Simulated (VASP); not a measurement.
# BaZrO3 (Pm-3m) in VASP: single point with PBE

Aim: the single point of BaZrO3 with PBE.

All numbers are computed with VASP 6.6.1; they aren't measurements. Logs are shortened: lines on timing, memory, paths and dates and some standing lists are left out, and cuts for length are marked.

### Step 1. The cell of the first run

The structure is cubic, space group Pm-3m (No. 221). The conventional cell has a = 4.227 Å, b = 4.227 Å, c = 4.227 Å, α = 90.00°, β = 90.00°, γ = 90.00°. Within 3.9 Å of Ba (site symmetry m-3m) lie 12 O at 2.99 Å and 8 Zr at 3.66 Å. Within 2.8 Å of Zr (site symmetry m-3m) lie 6 O at 2.11 Å. O (site symmetry 4/mmm) has 2 Zr at 2.11 Å within 2.8 Å.

### Step 2. Single point, PBE

File INCAR:

```
  ALGO = Normal
  EDIFF = 1E-6
  ENCUT = 600
  GGA = PE
  GGA_COMPAT = False
  ISIF = 2
  ISMEAR = 0
  LASPH = True
  LCHARG = True
  LELF = True
  LREAL = False
  LVHAR = True
  LWAVE = False
  NBANDS = 28
  NELM = 120
  PREC = Accurate
  SIGMA = 0.02
```

File KPOINTS:

```
k-points
0
Gamma
  6 6 6
```

File POSCAR:

```
BaZrO3
1.0
    4.2272124985      0.0000000000      0.0000000000
    0.0000000000      4.2272124985      0.0000000000
    0.0000000000      0.0000000000      4.2272124985
Ba Zr O
1 1 3
Direct
    0.0000000000      0.0000000000      0.0000000000
    0.5000000000      0.5000000000      0.5000000000
    0.5000000000      0.5000000000      0.0000000000
    0.0000000000      0.5000000000      0.5000000000
    0.5000000000      0.0000000000      0.5000000000
```

Potentials or basis: VASP PAW PBE potentials, release 64 (Ba_sv, Zr_sv, O).

Command:

```bash
> cat potpaw_PBE.64/Ba_sv/POTCAR potpaw_PBE.64/Zr_sv/POTCAR potpaw_PBE.64/O/POTCAR > POTCAR
> mpirun -np 1 vasp_std > vasp.out
```

OUTCAR:

```text
EDIFF = 1E-6
   ENCUT = 600
   GGA = PE
   ISIF = 2
   ISMEAR = 0
   LASPH = True
   LREAL = False
   NELM = 120
   PREC = Accurate

 ion  position               nearest neighbor table
   1  0.000  0.000  0.000-   3 2.99   4 2.99   5 2.99   4 2.99   5 2.99   3 2.99   4 2.99   4 2.99
                             3 2.99   5 2.99   5 2.99   3 2.99   2 3.66   2 3.66   2 3.66   2 3.66
   2  0.500  0.500  0.500-   3 2.11   4 2.11   5 2.11   3 2.11   5 2.11   4 2.11   1 3.66   1 3.66
                             1 3.66   1 3.66   1 3.66   1 3.66   1 3.66   1 3.66
   3  0.500  0.500  0.000-   2 2.11   2 2.11   1 2.99   1 2.99   1 2.99   1 2.99
   4  0.000  0.500  0.500-   2 2.11   2 2.11   1 2.99   1 2.99   1 2.99   1 2.99
   5  0.500  0.000  0.500-   2 2.11   2 2.11   1 2.99   1 2.99   1 2.99   1 2.99

  LATTYP: Found a simple cubic cell.
 ALAT       =     4.2272124985

  Lattice vectors:

 A1 = (   4.2272124985,   0.0000000000,   0.0000000000)
 A2 = (   0.0000000000,   4.2272124985,   0.0000000000)
 A3 = (   0.0000000000,   0.0000000000,   4.2272124985)

Analysis of symmetry for initial positions (statically):
=====================================================================
 Subroutine PRICEL returns:
 Original cell was already a primitive cell.

 Routine SETGRP: Setting up the symmetry group for a
 simple cubic supercell.

 Subroutine GETGRP returns: Found 48 space group operations
 (whereof 48 operations were pure point group operations)
 out of a pool of 48 trial point group operations.

The static configuration has the point symmetry O_h .

Analysis of symmetry for dynamics (positions and initial velocities):
=====================================================================
 Subroutine PRICEL returns:
 Original cell was already a primitive cell.

 Routine SETGRP: Setting up the symmetry group for a
 simple cubic supercell.

 Subroutine GETGRP returns: Found 48 space group operations
 (whereof 48 operations were pure point group operations)
 out of a pool of 48 trial point group operations.

The dynamic configuration has the point symmetry O_h .

 Subroutine INISYM returns: Found 48 space group operations
 (whereof 48 operations are pure point group operations),
 and found     1 'primitive' translations

----------------------------------------------------------------------------------------

                                     Primitive cell

  volume of cell :      75.5374
[... 90 lines left out ...]
   EDIFF  = 0.1E-05   stopping-criterion for ELM
   LREAL  =      F    real-space projection
   EDIFFG = 0.1E-04   stopping-criterion for IOM
   NSW    =      0    number of steps for IOM
   IBRION =     -1    ionic relax: 0-MD 1-quasi-New 2-CG
   NFREE  =      0    steps in history (QN), initial steepest desc. (CG)
   ISIF   =      2    stress and relaxation
   ISYM   =      2    0-nonsym 1-usesym 2-fastsym
   POTIM  = 0.5000    time-step for ionic-motion
   TEBEG  =    0.0;   TEEND  =   0.0 temperature during run
   PSTRESS=    0.0 pullay stress
   NELECT =      40.0000    total number of electrons
   NUPDOWN=      -1.0000    fix difference up-down
   EMIN   =  10.00;   EMAX   =-10.00  energy-range for DOS
   EFERMI =   0.00;   METHOD = LEGACY
   ISMEAR =     0;   SIGMA  =   0.02  broadening in eV -4-tet -1-fermi 0-gaus
   EFERMI_NEDOS =   21; number of points for ismear=-14 and -15
   IALGO  =     38    algorithm
   IMIX   =      4    mixing-type and parameters
     AMIX     =   0.40;   BMIX     =  1.00
     AMIX_MAG =   1.60;   BMIX_MAG =  1.00
  volume/ion in A,a.u.               =      15.11       101.95
  Fermi-wavevector in a.u.,A,eV,Ry     =   1.324466  2.502877 23.867471  1.754210
  Thomas-Fermi vector in A             =   2.453998
   LORBIT       =      0    0 simple, 1 ext, 2 COOP (PROOUT), +10 PAW based schemes
   GGA     = PE    functional components
   LHFCALC =     F    Hartree Fock is set to
   AEXX    =    0.0000 exact exchange contribution
   IVDW    =     0    specifies the selected vdW correction
   LEPSILON=     F    determine dielectric tensor
   LRPA    =     F    only Hartree local field effects (RPA)
 non-spin polarized calculation
 Gauss-broadening in eV      SIGMA  =   0.02
  energy-cutoff  :      600.00
  volume of cell :       75.54
 maximum number of plane-waves:      2560
 NGX is ok and might be reduce to    36
   NGX = 17   NGY = 17   NGZ = 17

 number of electron      40.0000022 magnetization

 Free energy of the ion-electron system (eV)
  ---------------------------------------------------
  ext. energy  EPLUGINS =         0.00000000
  ---------------------------------------------------
  free energy    TOTEN  =       -41.73101571 eV

  energy without entropy =      -41.73101571  energy(sigma->0) =      -41.73101571

 E-fermi :   3.7982     XC(G=0): -10.6424

 val. band max:        3.6073432306   @ k =   0.5000   0.5000   0.5000
 cond. band min:       6.7405379678   @ k =   0.0000   0.0000   0.0000
 fundamental gap:      3.1331947371
 Fermi energy:         3.7981973840

 k-point     1 :       0.0000    0.0000    0.0000
  band No.  band energies     occupation
      1     -43.5717      2.00000
      2     -21.7869      2.00000
      3     -21.6991      2.00000
      4     -21.6991      2.00000
      5     -21.6991      2.00000
      6     -12.7192      2.00000
[... 609 lines left out ...]
     27      12.5844      0.00000
     28      12.5844      0.00000

------------------------ aborting loop because EDIFF is reached ----------------------------------------

  FORCE on cell =-STRESS in cart. coord.  units (eV):
  Direction    XX          YY          ZZ          XY          YZ          ZX
  --------------------------------------------------------------------------------------
  -------------------------------------------------------------------------------------
  Total        0.3711384      0.3711384      0.3711384     -0.0000000      0.0000000     -0.0000000
  in kB        7.8719842      7.8719842      7.8719842     -0.0000000      0.0000000     -0.0000000
  external PRESSURE =       7.8719842 kB  Pullay stress =       0.0000000 kB

 VOLUME and BASIS-vectors are now :
 -----------------------------------------------------------------------------
  energy-cutoff  :      600.00
  volume of cell :       75.54
      direct lattice vectors                 reciprocal lattice vectors
     4.227212499  0.000000000  0.000000000     0.236562510  0.000000000  0.000000000
     0.000000000  4.227212499  0.000000000     0.000000000  0.236562510  0.000000000
     0.000000000  0.000000000  4.227212499     0.000000000  0.000000000  0.236562510

 POSITION                                       TOTAL-FORCE (eV/Angst)
 -----------------------------------------------------------------------------------
      0.00000      0.00000      0.00000         0.000000      0.000000      0.000000
      2.11361      2.11361      2.11361         0.000000      0.000000      0.000000
      2.11361      2.11361      0.00000         0.000000      0.000000      0.000000
      0.00000      2.11361      2.11361         0.000000      0.000000      0.000000
      2.11361      0.00000      2.11361         0.000000      0.000000      0.000000
 -----------------------------------------------------------------------------------
    total drift:                                0.000000      0.000000      0.000000

  FREE ENERGIE OF THE ION-ELECTRON SYSTEM (eV)
  ---------------------------------------------------
  free  energy   TOTEN  =       -41.7310157069 eV

  energy  without entropy=      -41.7310157069  energy(sigma->0) =      -41.73101571
```

stdout:

```text
POSCAR found type information on POSCAR BaZrO
 POSCAR found :  3 types and       5 ions
 scaLAPACK will be used
 LDA part: xc-table for (Slater+PW92), standard interpolation
 POSCAR, INCAR and KPOINTS ok, starting setup
 FFT: planning ... GRIDC
 FFT: planning ... GRID_SOFT
 FFT: planning ... GRID
 WAVECAR not read
 entering main loop
```

It took 59 s on 1 thread of Intel Xeon 8481C, shared host; peak memory 0.23 GiB.

Results:

| Property | Result |
| --- | --- |
| Free energy | -41.7310 eV |
| Pressure | 0.8 GPa |
| Band gap on the k mesh | 3.13 eV (least direct gap 3.38 eV) |

Caveat: spin-orbit coupling is left out, which moves the levels of the heavy elements. A k mesh can miss the band edges.
